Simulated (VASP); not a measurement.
Input of a VASP 6.6.1 run:

INCAR

```
PREC = Accurate ; ENCUT = 500
EDIFF = 1E-6 ; ISMEAR = 0
SIGMA = 0.05 ; LREAL = F
LASPH = T ; NELM = 200
ALGO = Normal ; ISIF = 2
LWAVE = F ; LCHARG = T
ISPIN = 2 ; MAGMOM = -0.22 -0.22 -0.22 -0.22 0.8 0.8
LORBIT = 11 ; LMAXMIX = 4
LDAU = T ; LDAUTYPE = 2
LDAUL = -1 2 ; LDAUU = 0 7
LDAUJ = 0 0 ; LDAUPRINT = 1
GGA = PS ; LELF = T
LVHAR = T ; NBANDS = 39
GGA_COMPAT = F
```

File KPOINTS:

```
Automatic mesh
0
Gamma
  6 6 2
```

POSCAR

```
Te2Mo
1.0
    3.5181997400      0.0000000000      0.0000000000
   -1.7590998700      3.0468503500      0.0000000000
    0.0000000000      0.0000000000     13.9735999500
Te Mo
4 2
Direct
    0.3333333333      0.6666666667      0.6210000000
    0.6666666667      0.3333333333      0.1210000000
    0.3333333333      0.6666666667      0.8790000000
    0.6666666667      0.3333333333      0.3790000000
    0.3333333333      0.6666666667      0.2500000000
    0.6666666667      0.3333333333      0.7500000000
```

Potentials or basis: VASP PAW PBE potentials, release 64 (Te, Mo_sv).

Run with:

```console
$ cat potpaw_PBE.64/Te/POTCAR potpaw_PBE.64/Mo_sv/POTCAR > POTCAR
$ mpirun -np 1 vasp_std > vasp.out
```

**Question.** Predict the pressure.

**Answer.** 1.5 GPa.

**Question.** What does it give for the net moment?

**Answer.** 0.00 μB per cell.

Eigenvalues of the final occupation matrices:
```
    site  spin  trace               eigenvalues
site 5 d     1   1.94  0.37 0.38 0.38 0.40 0.40
site 5 d     2   1.93  0.38 0.38 0.38 0.40 0.40
site 6 d     1   1.94  0.37 0.38 0.38 0.40 0.40
site 6 d     2   1.93  0.38 0.38 0.38 0.40 0.40
```

Caveat: the PAW data sets were made with another functional, which shifts forces and pressure a little; spin-orbit coupling is left out, which moves the levels of the heavy elements; this functional lacks dispersion, which binds layers or chains, so the pressure and a relaxed spacing across them are unreliable; the U is typed as a test and isn't derived for this compound.

Cost: the PBEsol+U single point behind this (6 atoms in its input) took 11 min (wall time) on one MPI rank of virtual AMD Turin. The host was shared, so the time is rough.
